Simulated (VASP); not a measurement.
Y: single point with r2SCAN

Y:

```
Y
1.0
    -0.78568    2.16062    2.16062
     2.16062   -0.78568    2.16062
     2.16062    2.16062   -0.78568
Y
1
Direct
  0.00000 0.00000 0.00000
```

This cell differs from its parent crystal: ratio of the length along [111] to the lengths across it x 0.6, volume and fractional coordinates fixed.

```json
{
 "Program": "VASP 6.6.1",
 "Task": "single point",
 "Functional": "r2SCAN",
 "Potentials or basis": "VASP PAW PBE potentials, release 64 (Y_sv)",
 "Cutoff": "520 eV",
 "k mesh": "18 × 18 × 18",
 "Occupations": "gaussian, width 0.15 eV",
 "Spin": "no spin polarisation"
}
```

* Pressure: 4.4 GPa
* Band gap on the k mesh: zero (an odd number of electrons rules out a gap without spin polarisation)

Stress tensor (GPa, compression positive):
```
4.43 3.06 3.06
3.06 4.43 3.06
3.06 3.06 4.43
```

Levels at points of the mesh, in eV from the Fermi level:
```csv
k point,band 2,band 3,band 4,band 5,band 6,band 7,band 8,band 9
"(0.00, 0.00, 0.00)",-23.36,-23.36,-23.28,-4.95,-0.48,-0.48,5.73,5.73
"(0.50, 0.00, 0.00)",-24.31,-23.28,-23.23,-1.82,-0.05,0.17,3.39,3.64
"(0.50, 0.50, 0.00)",-24.26,-24.05,-23.18,-2.39,0.05,3.31,3.97,4.24
"(0.50, 0.50, 0.50)",-24.22,-23.91,-23.91,-1.72,-0.28,-0.28,5.26,7.76
```

It took 5.7 min on 1 thread of Intel(R) Xeon(R) Platinum 8488C (Sapphire Rapids) (shared host), peak memory 0.34 GiB.

Caveat: the cell stands under pressure; the PAW data sets were made with another functional, which shifts forces and pressure a little.
